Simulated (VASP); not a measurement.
SiSnHCl: single point with HSE06

SiSnHCl, a slab with vacuum:

```
CELL_PARAMETERS angstrom
4.31880 0.00000 0.00000
-2.15940 3.74019 0.00000
0.00000 0.00000 32.85307
ATOMIC_POSITIONS crystal
Si 0.33333 0.66667 0.31491
Sn 0.66667 0.33333 0.29270
H 0.33333 0.66667 0.36049
Cl 0.66667 0.33333 0.22177
```

```yaml
Program: VASP 6.6.1
Task: single point
Functional: HSE06
Potentials_or_basis: VASP PAW PBE potentials, release 64 (Si, Sn_d, H, Cl)
Cutoff: 400 eV
k_mesh: 6 × 6 × 1
Occupations: gaussian, width 0.01 eV
Spin: no spin polarisation
```

| Item | Value |
| --- | --- |
| Largest force | 0.102 eV/Å |
| Band gap on the k mesh | 1.72 eV |

Forces on the atoms (eV/Å):
```
Si   0.000  0.000  0.012
Sn   0.000  0.000 -0.096
H    0.000  0.000 -0.018
Cl   0.000  0.000  0.102
```

Levels at points of the mesh, in eV from the valence-band top:
| k point | band 9 | band 10 | band 11 | band 12 | band 13 | band 14 | band 15 | band 16 | band 17 | band 18 |
| --- | --- | --- | --- | --- | --- | --- | --- | --- | --- | --- |
| (0.00, 0.00, 0.00) | -3.08 | -2.25 | -2.25 | 0.00 | 0.00 | 1.72 | 3.94 | 4.43 | 4.43 | 4.84 |
| (0.50, 0.00, 0.00) | -4.07 | -3.32 | -2.64 | -2.42 | -1.16 | 2.44 | 3.89 | 5.67 | 7.15 | 7.23 |

Run time: 87 min on 1 thread of Intel Xeon 8259CL, with other jobs on the host, peak memory 0.68 GiB.

Caveat: the PAW data sets were made with another functional, which shifts forces and pressure a little; spin-orbit coupling is left out, which moves the levels of the heavy elements.
